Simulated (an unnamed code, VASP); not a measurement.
**One calculation of MgO, two programs**

The input INCAR:

```
SYSTEM = MgO
ALGO = Normal
EDIFF = 1E-6
ENCUT = 600
GGA = PS
GGA_COMPAT = .False.
ISIF = 2
ISMEAR = 0
LASPH = .True.
LCHARG = .False.
LREAL = .False.
LWAVE = .False.
NBANDS = 26
NELM = 120
PREC = Accurate
SIGMA = 0.05
```

KPOINTS

```
k-points
0
Gamma
  9 9 4
  0 0 0
```

File POSCAR:

```
MgO
1.0
    3.2960959901      0.0000000000      0.0000000000
   -1.6480479951      2.8545028607      0.0000000000
    0.0000000000      0.0000000000     10.5462303291
Mg O
4 4
Direct
    0.3354272306      0.6708544613      0.9695925587
    0.0000390134      0.0000780268      0.2209429155
    0.0111723997      0.0223447995      0.7209429155
    0.6668966301      0.3337932601      0.4695925587
    0.3161302502      0.6322605004      0.7799203897
   -0.0008015854     -0.0016031707      0.5295423161
   -0.0026285782     -0.0052571565      0.0295423161
    0.6667377013      0.3334754027      0.2799203897
```

Input for the unnamed code:

```yaml
crystal:
  lattice:
    - [3.2960959901, 0.0, 0.0]
    - [-1.6480479951, 2.8545028607, 0.0]
    - [0.0, 0.0, 10.5462303291]
  atoms:
    - { symbol: Mg, position: [0.3354272306, 0.6708544613, 0.9695925587] }
    - { symbol: Mg, position: [3.90134e-05, 7.80268e-05, 0.2209429155] }
    - { symbol: Mg, position: [0.0111723997, 0.0223447995, 0.7209429155] }
    - { symbol: Mg, position: [0.6668966301, 0.3337932601, 0.4695925587] }
    - { symbol: O, position: [0.3161302502, 0.6322605004, 0.7799203897] }
    - { symbol: O, position: [-0.0008015854, -0.0016031707, 0.5295423161] }
    - { symbol: O, position: [-0.0026285782, -0.0052571565, 0.0295423161] }
    - { symbol: O, position: [0.6667377013, 0.3334754027, 0.2799203897] }
basis:
  ecutwfc: 520.0
kpoints:
  mp_grid: { grid: [9, 9, 4] }
hamiltonian:
  xc: pbesol
  pseudopotentials: { kind: paw, paw: { folder: soft_1 } }
scf:
  occupations: { method: gaussian, width: 0.05 }
output:
  forces: true
  stress: true
  eigenvalues: true
```

Change from the starting cell: mode 20 frozen in at -0.097 Å, equal normal strain along x, y and z +0.0125.

Alike in both runs: task single point; functional PBEsol; k mesh 9 × 9 × 4; occupations gaussian, width 0.05 eV; no spin polarisation.

|  | VASP | unnamed code |
| --- | --- | --- |
| version | VASP 6.6.1 | unnamed code |
| potentials or method | VASP PAW PBE potentials, release 64 (Mg, O) | scalar-relativistic, plane waves, PAW |
| plane-wave cutoff (eV) | 600 | 520 |
| valence electrons in the cell | 32 | 64 |

|  | VASP | unnamed code | unnamed code less VASP |
| --- | --- | --- | --- |
| gap on the k mesh at the Fermi level (eV) | 3.24 | 3.25 | +0.003 |
| least direct gap on the mesh (eV) | 3.24 | 3.25 | +0.003 |
| pressure (GPa) | -4.0 | -3.5 | +0.49 |
| traceless stress, the component that is largest in VASP (GPa) | 1.92 | 1.88 | -0.039 |
| rms of the force components (eV/Å) | 0.525 | 0.515 | -0.0097 |

VASP's potentials were made for PBE, not for PBEsol, and the unnamed code warns of the same on its side. Atom by atom the forces differ by 0.010 eV/Å (rms over components). VASP's potentials hold 32 valence electrons a cell and the unnamed code's 64, so a difference there can come from the potentials and not from the codes.

Cost of the runs:

|  | unnamed code | VASP |
| --- | --- | --- |
| wall time | 38 s | not given |
| run on | 2 threads | 1 core |
| processor | Arm Neoverse N1 | virtual AMD Turin |
| launch command | `dft run input.yaml --threads 2 --pin off --max-ram 4096MiB --backend cpu --events-out ev --progress --plain --runs-dir out` | `mpirun -np 1 vasp_std > vasp.out` |

Each run was timed once on a shared host, so it is rough. A time includes anything else that the run computed. The unnamed code was a development build.
